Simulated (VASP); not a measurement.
**Al2O3: single point with LDA**

Al2O3:

```
CELL_PARAMETERS angstrom
1.50084 0.86651 5.76671
-1.50084 0.86651 5.76671
0.00000 -1.73303 5.76671
ATOMIC_POSITIONS crystal
Al 0.80706 0.80706 0.80706
Al 0.30674 0.30674 0.30674
O 0.97183 0.97183 0.97183
O 0.41788 0.41788 0.41788
O 0.19350 0.19350 0.19350
```

* Program: VASP 6.6.1
* Task: single point
* Functional: LDA
* Potentials or basis: VASP PAW LDA potentials, release 64 (Al, O)
* Cutoff: 600 eV
* k mesh: 5 × 5 × 5
* Occupations: gaussian, width 0.01 eV
* Spin: no spin polarisation

```yaml
Pressure: -3.4 GPa
Largest_force: 0.020 eV/Å
Band_gap_on_the_k_mesh: 4.22 eV
```

Forces in eV/Å, atoms in the order of the input:
```
Al   0.000  0.000 -0.020
Al   0.000  0.000  0.002
O    0.000  0.000 -0.002
O    0.000  0.000  0.015
O    0.000  0.000  0.004
```

Stress tensor (GPa, compression positive):
```
-2.92  0.00  0.00
 0.00 -2.92  0.00
 0.00  0.00 -4.32
```

Levels at points of the mesh, in eV from the valence-band top:
```
           k point  band 10  band 11  band 12  band 13  band 14  band 15
(0.00, 0.00, 0.00)    -1.04    -1.04     0.00     4.22     7.51     7.68
```

Run time: 62 s on 1 thread of Intel Xeon 8481C, with other jobs on the host, peak memory 0.24 GiB.

Caveat: the k points lie up to 0.49 Å⁻¹ apart. A k mesh can miss the band edges.
